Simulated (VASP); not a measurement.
Set up this calculation in VASP 6.6.1, as the native input.

```
Task                   : single point
Functional             : r2SCAN
Potentials or basis    : VASP PAW PBE potentials, release 64 (Ni)
Cutoff                 : 520 eV
k mesh                 : 13 × 13 × 7
Occupations            : fermi-dirac, width 0.1 eV
Spin                   : collinear spin, antiferromagnetic start
Starting moments       : [1.3, -1.3] μB
Dipole correction      : no
Further INCAR settings : ALGO = Normal; EDIFF = 1e-06; NBANDS = 21; ISYM = 0
```

The system is Ni.

```
Ni
1.0
     0.00000    1.76795    1.76795
     1.76795    0.00000    1.76795
     3.53590    3.53590    0.00000
Ni
2
Direct
  0.00000 0.00000 0.00000
  0.00000 0.00000 0.50000
```

These files were run (other wordings do the same):

POSCAR

```
Ni
1.0
    0.0000000000      1.7679500000      1.7679500000
    1.7679500000      0.0000000000      1.7679500000
    3.5359000000      3.5359000000      0.0000000000
Ni
2
Direct
    0.0000000000      0.0000000000      0.0000000000
    0.0000000000      0.0000000000      0.5000000000
```

INCAR.step1

```
SYSTEM = Ni
PREC = Accurate
ENCUT = 520
ISMEAR = -1
SIGMA = 0.1
LREAL = .False.
LASPH = .True.
NELM = 150
ISPIN = 2
MAGMOM = 1.3 -1.3
LMAXMIX = 4
ISYM = 0
NBANDS = 21
GGA = PE
ALGO = Normal
EDIFF = 1E-4
LWAVE = .True.
LCHARG = .False.
```

INCAR.step2

```
SYSTEM = Ni
PREC = Accurate
ENCUT = 520
EDIFF = 1E-6
ISMEAR = -1
SIGMA = 0.1
LREAL = .False.
LASPH = .True.
NELM = 150
ALGO = Normal
ISIF = 2
LWAVE = .False.
LCHARG = .False.
ISPIN = 2
MAGMOM = 1.3 -1.3
LORBIT = 11
LMAXMIX = 4
METAGGA = R2SCAN
LMIXTAU = .True.
ISYM = 0
NBANDS = 21
ISTART = 1
```

KPOINTS

```
regular mesh
0
Gamma
  13 13 7
  0 0 0
```

Potentials or basis: VASP PAW PBE potentials, release 64 (Ni).

The run is started by

```console
$ cat potpaw_PBE.64/Ni/POTCAR > POTCAR
$ cp INCAR.step1 INCAR
$ mpirun -np 1 vasp_std > vasp.out
$ cp INCAR.step2 INCAR
$ mpirun -np 1 vasp_std > vasp.out
```

Results of the run:

```json
{
  "Pressure": "-11.1 GPa",
  "Band gap on the k mesh": "zero (filled and empty bands overlap)",
  "Net moment": "0.00 μB per cell",
  "Valence electrons inside the program's atomic spheres": "Ni 9.32"
}
```

Caveat: the cell stands under tension; the moments typed at the start vanished in this run; the PAW data sets were made with another functional, which shifts forces and pressure a little.

Wall time 88 min on 1 thread of Oxide Virtual Turin-like Processor, with other jobs on the host, peak memory 0.43 GiB.
